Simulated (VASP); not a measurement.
# AlNi in VASP: notebook

Runs on AlNi. Level: PBEsol. Tasks: single point.

All numbers are computed with VASP 6.6.1; they aren't measurements. Logs are shortened: lines on timing, memory, paths and dates and some standing lists are left out, and cuts for length are marked.

**1. The cell of the first run**

The cell holds a slab with vacuum, 8 atoms: a = 2.862 Å, b = 2.862 Å, c = 25.018 Å, α = 90.00°, β = 90.00°, γ = 90.00°.

**2. Single point, PBEsol**

Contents of INCAR:

```
PREC     = Accurate       # precision mode
ENCUT    = 520            # plane-wave cutoff, eV
EDIFF    = 1E-6           # SCF threshold, eV
ISMEAR   = 0              # smearing method
SIGMA    = 0.1            # smearing width, eV
LREAL    = False          # projectors in reciprocal space
LASPH    = True           # aspherical terms in the spheres
NELM     = 60             # most SCF steps
ALGO     = Normal         # electronic algorithm
ISIF     = 2              # what is computed and relaxed
LWAVE    = False          # write WAVECAR
LCHARG   = False          # write CHGCAR
LDIPOL   = True         
IDIPOL   = 3            
DIPOL    = 0.5 0.5 0.500
GGA      = PS             # functional
NBANDS   = 36             # bands
```

Contents of KPOINTS:

```
regular mesh
0
Gamma
  1 1 1
```

Contents of POSCAR:

```
AlNi
1.0
    2.8621655562      0.0000000000      0.0000000000
    0.0000000000      2.8621655562      0.0000000000
    0.0000000000      0.0000000000     25.0175794467
Ni Al
4 4
Direct
    0.5000000000      0.5000000000      0.2997891949
    0.5000000000      0.5000000000      0.4141953692
    0.5000000000      0.5000000000      0.5286015436
    0.5000000000      0.5000000000      0.6430077179
    0.0000000000      0.0000000000      0.3569922821
    0.0000000000      0.0000000000      0.4713984564
    0.0000000000      0.0000000000      0.5858046308
    0.0000000000      0.0000000000      0.7002108051
```

Potentials or basis: VASP PAW PBE potentials, release 64 (Ni, Al).

Launch:

```console
$ cat potpaw_PBE.64/Ni/POTCAR potpaw_PBE.64/Al/POTCAR > POTCAR
$ mpirun -np 1 vasp_gam > vasp.out
```

OUTCAR:

```text
PREC = Accurate
   ENCUT = 520
   EDIFF = 1E-6
   ISMEAR = 0
   LREAL = False
   LASPH = True
   NELM = 60
   ISIF = 2
   GGA = PS

 ion  position               nearest neighbor table
   1  0.500  0.500  0.300-   5 2.48   5 2.48   5 2.48   5 2.48   2 2.86
   2  0.500  0.500  0.414-   5 2.48   5 2.48   5 2.48   5 2.48   6 2.48   6 2.48   6 2.48   6 2.48
                             1 2.86   3 2.86
   3  0.500  0.500  0.529-   6 2.48   6 2.48   6 2.48   6 2.48   7 2.48   7 2.48   7 2.48   7 2.48
                             4 2.86   2 2.86
   4  0.500  0.500  0.643-   7 2.48   7 2.48   7 2.48   7 2.48   8 2.48   8 2.48   8 2.48   8 2.48
                             3 2.86
   5  0.000  0.000  0.357-   2 2.48   2 2.48   2 2.48   2 2.48   1 2.48   1 2.48   1 2.48   1 2.48
                             6 2.86
   6  0.000  0.000  0.471-   3 2.48   3 2.48   3 2.48   3 2.48   2 2.48   2 2.48   2 2.48   2 2.48
                             5 2.86   7 2.86
   7  0.000  0.000  0.586-   4 2.48   4 2.48   4 2.48   4 2.48   3 2.48   3 2.48   3 2.48   3 2.48
                             8 2.86   6 2.86
   8  0.000  0.000  0.700-   4 2.48   4 2.48   4 2.48   4 2.48   7 2.86

  LATTYP: Found a simple tetragonal cell.
 ALAT       =     2.8621655562
 C/A-ratio  =     8.7407869865

  Lattice vectors:

 A1 = (   2.8621655562,   0.0000000000,   0.0000000000)
 A2 = (   0.0000000000,   2.8621655562,   0.0000000000)
 A3 = (   0.0000000000,   0.0000000000,  25.0175794467)

Analysis of symmetry for initial positions (statically):
=====================================================================
 Subroutine PRICEL returns:
 Original cell was already a primitive cell.

 Routine SETGRP: Setting up the symmetry group for a
 simple tetragonal supercell.

 Subroutine GETGRP returns: Found  8 space group operations
 (whereof  8 operations were pure point group operations)
 out of a pool of 16 trial point group operations.

The static configuration has the point symmetry C_4v.

Analysis of symmetry for dynamics (positions and initial velocities):
=====================================================================
 Subroutine PRICEL returns:
 Original cell was already a primitive cell.

 Routine SETGRP: Setting up the symmetry group for a
 simple tetragonal supercell.

 Subroutine GETGRP returns: Found  8 space group operations
 (whereof  8 operations were pure point group operations)
 out of a pool of 16 trial point group operations.

The dynamic configuration has the point symmetry C_4v.

 Subroutine INISYM returns: Found  8 space group operations
 (whereof  8 operations are pure point group operations),
 and found     1 'primitive' translations

----------------------------------------------------------------------------------------

                                     Primitive cell

  volume of cell :     204.9438

  direct lattice vectors                    reciprocal lattice vectors
     2.862165556  0.000000000  0.000000000     0.349385799  0.000000000  0.000000000
     0.000000000  2.862165556  0.000000000     0.000000000  0.349385799  0.000000000
     0.000000000  0.000000000 25.017579447     0.000000000  0.000000000  0.039971893

  length of vectors
     2.862165556  2.862165556 25.017579447     0.349385799  0.349385799  0.039971893

  position of ions in fractional coordinates (direct lattice)
     0.500000000  0.500000000  0.299789195
     0.500000000  0.500000000  0.414195369
     0.500000000  0.500000000  0.528601544
     0.500000000  0.500000000  0.643007718
     0.000000000  0.000000000  0.356992282
     0.000000000  0.000000000  0.471398456
     0.000000000  0.000000000  0.585804631
     0.000000000  0.000000000  0.700210805

  ion indices of the primitive-cell ions
   primitive index   ion index
                 1           1
                 2           2
                 3           3
                 4           4
                 5           5
                 6           6
                 7           7
                 8           8

----------------------------------------------------------------------------------------

 KPOINTS: regular mesh

Automatic generation of k-mesh.
 Grid dimensions read from file:
 generate k-points for:    1    1    1

 Generating k-lattice:

  Cartesian coordinates                     Fractional coordinates (reciprocal lattice)
     0.349385799  0.000000000  0.000000000     1.000000000  0.000000000  0.000000000
     0.000000000  0.349385799  0.000000000     0.000000000  1.000000000  0.000000000
     0.000000000  0.000000000  0.039971893     0.000000000  0.000000000  1.000000000

  Length of vectors
     0.349385799  0.349385799  0.039971893

  Shift w.r.t. Gamma in fractional coordinates (k-lattice)
     0.000000000  0.000000000  0.000000000

 Subroutine IBZKPT returns following result:
 ===========================================

 Found      1 irreducible k-points:

 Following reciprocal coordinates:
            Coordinates               Weight
  0.000000  0.000000  0.000000      1.000000
   k-points           NKPTS =      1   k-points in BZ     NKDIM =      1   number of bands    NBANDS=     36
   number of dos      NEDOS =    301   number of ions     NIONS =      8
   total plane-waves  NPLWV = 110592
   dimension x,y,z NGX =    24 NGY =   24 NGZ =  192
   dimension x,y,z NGXF=    48 NGYF=   48 NGZF=  384
   ions per type =               4   4
   NGX,Y,Z   is equivalent  to a cutoff of  13.94, 13.94, 12.76 a.u.
   NGXF,Y,Z  is equivalent  to a cutoff of  27.88, 27.88, 25.52 a.u.
 SYSTEM =  unknown system
   PREC   = accura    normal or accurate (medium, high low for compatibility)
   ISTART =      0    job   : 0-new  1-cont  2-samecut
   ICHARG =      2    charge: 1-file 2-atom 10-const
   ISPIN  =      1    spin polarized calculation?
   LNONCOLLINEAR =      F non collinear calculations
   LSORBIT =      F    spin-orbit coupling
   LASPH  =      T    aspherical Exc in radial PAW
   ENCUT  =  520.0 eV  38.22 Ry    6.18 a.u.   5.32  5.32 46.52*2*pi/ulx,y,z
   NELM   =     60;   NELMIN=  2; NELMDL= -5     # of ELM steps
   EDIFF  = 0.1E-05   stopping-criterion for ELM
   LREAL  =      F    real-space projection
   EDIFFG = 0.1E-04   stopping-criterion for IOM
   NSW    =      0    number of steps for IOM
   IBRION =     -1    ionic relax: 0-MD 1-quasi-New 2-CG
   NFREE  =      0    steps in history (QN), initial steepest desc. (CG)
   ISIF   =      2    stress and relaxation
   ISYM   =      2    0-nonsym 1-usesym 2-fastsym
   POTIM  = 0.5000    time-step for ionic-motion
   TEBEG  =    0.0;   TEEND  =   0.0 temperature during run
   PSTRESS=    0.0 pullay stress
   NELECT =      52.0000    total number of electrons
   NUPDOWN=      -1.0000    fix difference up-down
   EMIN   =  10.00;   EMAX   =-10.00  energy-range for DOS
   EFERMI =   0.00;   METHOD = LEGACY
   ISMEAR =     0;   SIGMA  =   0.10  broadening in eV -4-tet -1-fermi 0-gaus
   EFERMI_NEDOS =   21; number of points for ismear=-14 and -15
   IALGO  =     38    algorithm
   IMIX   =      4    mixing-type and parameters
     AMIX     =   0.40;   BMIX     =  1.00
     AMIX_MAG =   1.60;   BMIX_MAG =  1.00
  volume/ion in A,a.u.               =      25.62       172.88
  Fermi-wavevector in a.u.,A,eV,Ry     =   1.036409  1.958528 14.614600  1.074143
  Thomas-Fermi vector in A             =   2.170798
   LORBIT       =      0    0 simple, 1 ext, 2 COOP (PROOUT), +10 PAW based schemes
   GGA     = PS    functional components
   LHFCALC =     F    Hartree Fock is set to
   AEXX    =    0.0000 exact exchange contribution
   IVDW    =     0    specifies the selected vdW correction
   LEPSILON=     F    determine dielectric tensor
   LRPA    =     F    only Hartree local field effects (RPA)
 non-spin polarized calculation
 Gauss-broadening in eV      SIGMA  =   0.10
  energy-cutoff  :      520.00
  volume of cell :      204.94
 maximum number of plane-waves:      2779
 NGX is ok and might be reduce to    24

 dipolmoment           0.000000      0.000000     -0.007554 electrons x Angstroem

 number of electron      52.0000033 magnetization

 dipolmoment           0.000000      0.000000      0.017401 electrons x Angstroem

 Free energy of the ion-electron system (eV)
  ---------------------------------------------------
  ext. energy  EPLUGINS =         0.00000000
  ---------------------------------------------------
  free energy    TOTEN  =       -58.08144111 eV

  energy without entropy =      -58.00058902  energy(sigma->0) =      -58.04101506

 E-fermi :   2.0517     XC(G=0):  -6.5645

 val. band max:        1.9938683683   @ k =   0.0000   0.0000   0.0000
 cond. band min:       2.1094551131   @ k =   0.0000   0.0000   0.0000
 fundamental gap:      0.1155867448
 Fermi energy:         2.0516738080

 k-point     1 :       0.0000    0.0000    0.0000
  band No.  band energies     occupation
      1     -10.8499      2.00000
      2      -9.8108      2.00000
      3      -8.4321      2.00000
      4      -6.8697      2.00000
      5      -4.8004      2.00000
      6      -2.9928      2.00000
      7      -1.8919      2.00000
      8      -1.5257      2.00000
      9      -1.0621      2.00000
     10      -0.9072      2.00000
     11      -0.8370      2.00000
     12      -0.2401      2.00000
     13      -0.2401      2.00000
     14       0.2874      2.00000
     15       0.2874      2.00000
     16       0.4687      2.00000
     17       0.6416      2.00000
     18       0.6416      2.00000
     19       0.7263      2.00000
     20       1.0094      2.00000
     21       1.2263      2.00000
     22       1.5329      2.00000
     23       1.6370      2.00000
     24       1.6370      2.00000
     25       1.7882      1.99981
     26       1.9939      1.58635
     27       2.1095      0.41384
     28       3.5031      0.00000
     29       5.1678      0.00000
     30       6.0978      0.00000
     31       6.0978      0.00000
     32       7.3036      0.00000
     33       7.3036      0.00000
     34       7.7483      0.00000
     35       7.9563      0.00000
     36       8.3372      0.00000

------------------------ aborting loop because EDIFF is reached ----------------------------------------

 vacuum level on the upper side and lower side of the slab       (xc-potential included)        -0.152        -0.520

  FORCE on cell =-STRESS in cart. coord.  units (eV):
  Direction    XX          YY          ZZ          XY          YZ          ZX
  --------------------------------------------------------------------------------------
  -------------------------------------------------------------------------------------
  Total      -31.5619587    -31.5619587     32.4810616      0.0000000      0.0000000      0.0000000
  in kB     -246.7401024   -246.7401024    253.9253193      0.0000000      0.0000000      0.0000000
  external PRESSURE =     -79.8516285 kB  Pullay stress =       0.0000000 kB

 VOLUME and BASIS-vectors are now :
 -----------------------------------------------------------------------------
  energy-cutoff  :      520.00
  volume of cell :      204.94
      direct lattice vectors                 reciprocal lattice vectors
     2.862165556  0.000000000  0.000000000     0.349385799  0.000000000  0.000000000
     0.000000000  2.862165556  0.000000000     0.000000000  0.349385799  0.000000000
     0.000000000  0.000000000 25.017579447     0.000000000  0.000000000  0.039971893

 POSITION                                       TOTAL-FORCE (eV/Angst)
 -----------------------------------------------------------------------------------
      1.43108      1.43108      7.50000         0.000000     -0.000000     -0.644160
      1.43108      1.43108     10.36217         0.000000      0.000000      0.518740
      1.43108      1.43108     13.22433         0.000000      0.000000      0.007685
      1.43108      1.43108     16.08650         0.000000      0.000000     -0.634218
      0.00000      0.00000      8.93108         0.000000      0.000000     -3.298388
      0.00000      0.00000     11.79325         0.000000      0.000000     -0.304549
      0.00000      0.00000     14.65541        -0.000000      0.000000      0.512193
      0.00000      0.00000     17.51758        -0.000000      0.000000      3.842697
 -----------------------------------------------------------------------------------
    total drift:                                0.000000     -0.000000     -0.005056

  FREE ENERGIE OF THE ION-ELECTRON SYSTEM (eV)
  ---------------------------------------------------
  free  energy   TOTEN  =       -58.0814411055 eV

  energy  without entropy=      -58.0005890186  energy(sigma->0) =      -58.04101506

 vacuum level on the upper side and lower side of the slab         8.193         7.820
```

Wall time 1.7 min (1 thread of Intel Xeon 8259CL, shared host); peak memory 0.27 GiB.

Results:

| Item | Value |
| --- | --- |
| Free energy | -58.0814 eV |
| Largest force | 3.843 eV/Å |

Forces on the atoms (eV/Å):
```
Ni   0.000  0.000 -0.644
Ni   0.000  0.000  0.519
Ni   0.000  0.000  0.008
Ni   0.000  0.000 -0.634
Al   0.000  0.000 -3.298
Al   0.000  0.000 -0.305
Al   0.000  0.000  0.512
Al   0.000  0.000  3.843
```

Caveat: the k points lie up to 2.20 Å⁻¹ apart, too coarse for converged energies, forces and pressures; the PAW data sets were made with another functional, which shifts forces and pressure a little. Spin polarisation is off, so any magnetic state and its effect on volume and gap are missing.

**3. Single point, PBEsol**

Contents of INCAR:

```
PREC = Accurate
ENCUT = 520
EDIFF = 1E-6
ISMEAR = 0
SIGMA = 0.1
LREAL = False
LASPH = True
NELM = 80
ALGO = Normal
ISIF = 2
LWAVE = False
LCHARG = False
LDIPOL = True
IDIPOL = 3
DIPOL = 0.5 0.5 0.500
GGA = PS
NBANDS = 36
```

Contents of KPOINTS:

```
regular mesh
0
Gamma
  6 6 1
```

POSCAR is that of step 2.

Potentials or basis: VASP PAW PBE potentials, release 64 (Ni, Al).

Launch:

```console
$ cat potpaw_PBE.64/Ni/POTCAR potpaw_PBE.64/Al/POTCAR > POTCAR
$ mpirun -np 1 vasp_std > vasp.out
```

It took 8.1 min on 1 thread of Intel Xeon 8259CL, shared host; peak memory 0.31 GiB.

It converged, with:

```yaml
Free_energy: -43.5361 eV
Largest_force: 1.023 eV/Å
Band_gap_on_the_k_mesh: zero (bands 26 and 27 overlap by 1.31 eV)
```

Forces in eV/Å, atoms in the order of the input:
```
Ni   0.000  0.000  0.707
Ni   0.000  0.000  0.394
Ni   0.000  0.000 -0.122
Ni   0.000  0.000  0.290
Al   0.000  0.000 -1.023
Al   0.000  0.000 -0.004
Al   0.000  0.000 -0.102
Al   0.000  0.000 -0.140
```

Levels at points of the mesh, in eV from the Fermi level:
| k point | band 23 | band 24 | band 25 | band 26 | band 27 | band 28 | band 29 | band 30 |
| --- | --- | --- | --- | --- | --- | --- | --- | --- |
| (0.00, 0.00, 0.00) | -0.88 | -0.88 | -0.69 | -0.57 | 0.12 | 1.78 | 3.46 | 4.24 |
| (0.50, 0.00, 0.00) | -0.99 | -0.85 | -0.78 | -0.77 | -0.77 | -0.21 | -0.13 | 1.81 |
| (0.50, 0.50, 0.00) | -0.71 | -0.18 | 0.54 | 0.54 | 1.45 | 1.61 | 2.08 | 2.10 |

Caveat: the k points lie up to 0.37 Å⁻¹ apart, too coarse for converged energies and pressures of a metal; the PAW data sets were made with another functional, which shifts forces and pressure a little. Spin polarisation is off, so any magnetic state and its effect on volume and gap are missing.

**4. Single point, PBEsol (atoms taken out)**

Contents of INCAR:

```
SYSTEM = AlNi
PREC = Accurate
ENCUT = 520
EDIFF = 1E-6
ISMEAR = 0
SIGMA = 0.1
LREAL = .FALSE.
LASPH = .TRUE.
NELM = 80
ALGO = Normal
ISIF = 2
LWAVE = .FALSE.
LCHARG = .FALSE.
LDIPOL = .TRUE.
IDIPOL = 3
DIPOL = 0.5 0.5 0.500
GGA = PS
NBANDS = 28
```

Contents of KPOINTS:

```
regular mesh
0
G
  12 12 1
  0 0 0
```

Contents of POSCAR:

```
AlNi
1.0
    2.8621655562      0.0000000000      0.0000000000
    0.0000000000      2.8621655562      0.0000000000
    0.0000000000      0.0000000000     22.1554138905
Ni Al
3 3
Direct
    0.5000000000      0.5000000000      0.3385177112
    0.5000000000      0.5000000000      0.4677035422
    0.5000000000      0.5000000000      0.5968893733
    0.0000000000      0.0000000000      0.4031106267
    0.0000000000      0.0000000000      0.5322964578
    0.0000000000      0.0000000000      0.6614822888
```

Launch:

```console
$ cat potpaw_PBE.64/Ni/POTCAR potpaw_PBE.64/Al/POTCAR > POTCAR
$ mpirun -np 1 vasp_std > vasp.out
```

Wall time 12 min (1 thread of Intel Xeon 8259CL, shared host); peak memory 0.33 GiB.

Results (log left out):

```
Free energy            : -32.0130 eV
Largest force          : 1.025 eV/Å
Band gap on the k mesh : zero (an odd number of electrons rules out a gap without spin polarisation)
```

Forces in eV/Å, atoms in the order of the input:
```
Ni   0.000  0.000  0.763
Ni   0.000  0.000  0.209
Ni   0.000  0.000  0.320
Al   0.000  0.000 -1.025
Al   0.000  0.000 -0.085
Al   0.000  0.000 -0.182
```

Levels at points of the mesh, in eV from the Fermi level:
```
           k point  band 16  band 17  band 18  band 19  band 20  band 21  band 22  band 23
(0.00, 0.00, 0.00)    -0.88    -0.88    -0.85    -0.62    -0.55     0.99     3.10     4.19
(0.50, 0.00, 0.00)    -1.08    -0.87    -0.78    -0.75    -0.72    -0.20    -0.08     1.99
(0.50, 0.50, 0.00)    -0.85    -0.17     0.02     0.02     1.57     2.06     2.15     2.35
```

Caveat: the cell differs from its parent crystal (atoms taken out); the PAW data sets were made with another functional, which shifts forces and pressure a little.

**5. Single point, PBEsol**

Contents of INCAR:

```
PREC = Accurate
ENCUT = 520
EDIFF = 1E-6
ISMEAR = 0
SIGMA = 0.1
LREAL = F
LASPH = T
NELM = 80
ALGO = Normal
ISIF = 2
LWAVE = F
LCHARG = F
LDIPOL = T
IDIPOL = 3
DIPOL = 0.5 0.5 0.500
GGA = PS
NBANDS = 36
```

Contents of KPOINTS:

```
Automatic mesh
0
Gamma
  12 12 1
```

Contents of POSCAR:

```
AlNi
1.0
    2.8621655562      0.0000000000      0.0000000000
    0.0000000000      2.8621655562      0.0000000000
    0.0000000000      0.0000000000     25.0175794467
Ni Al
4 4
Direct
    0.5000000000      0.5000000000      0.2997891949
    0.5000000000      0.5000000000      0.4141953692
    0.5000000000      0.5000000000      0.5286015436
    0.5000000000      0.5000000000      0.6430077179
    0.0000000000      0.0000000000      0.3569922821
    0.0000000000      0.0000000000      0.4713984564
    0.0000000000      0.0000000000      0.5858046308
    0.0000000000      0.0000000000      0.7002108051
```

Launch:

```console
$ cat potpaw_PBE.64/Ni/POTCAR potpaw_PBE.64/Al/POTCAR > POTCAR
$ mpirun -np 1 vasp_std > vasp.out
```

Run time: 18 min. Hardware: 1 thread of Intel Xeon 8259CL, shared host; peak memory 0.39 GiB.

It converged, with:

| Quantity | Value |
| --- | --- |
| Free energy | -43.5992 eV |
| Largest force | 1.013 eV/Å |
| Band gap on the k mesh | zero (bands 26 and 27 overlap by 1.29 eV) |

Forces on the atoms (eV/Å):
```
Ni   0.000  0.000  0.725
Ni   0.000  0.000  0.403
Ni   0.000  0.000 -0.142
Ni   0.000  0.000  0.308
Al   0.000  0.000 -1.013
Al   0.000  0.000 -0.081
Al   0.000  0.000  0.012
Al   0.000  0.000 -0.213
```

Levels at points of the mesh, in eV from the Fermi level:
```csv
k point,band 23,band 24,band 25,band 26,band 27,band 28,band 29,band 30
"(0.00, 0.00, 0.00)",-0.88,-0.88,-0.68,-0.56,0.17,1.82,3.49,4.25
"(0.50, 0.00, 0.00)",-0.93,-0.78,-0.76,-0.76,-0.71,-0.21,-0.09,1.85
"(0.50, 0.50, 0.00)",-0.67,-0.18,0.57,0.57,1.50,1.67,2.11,2.15
```

Caveat: the PAW data sets were made with another functional, which shifts forces and pressure a little.

(Continued in part 2 of 2.)

The gap in the log of VASP goes by the Fermi energy; the results here count the filled bands.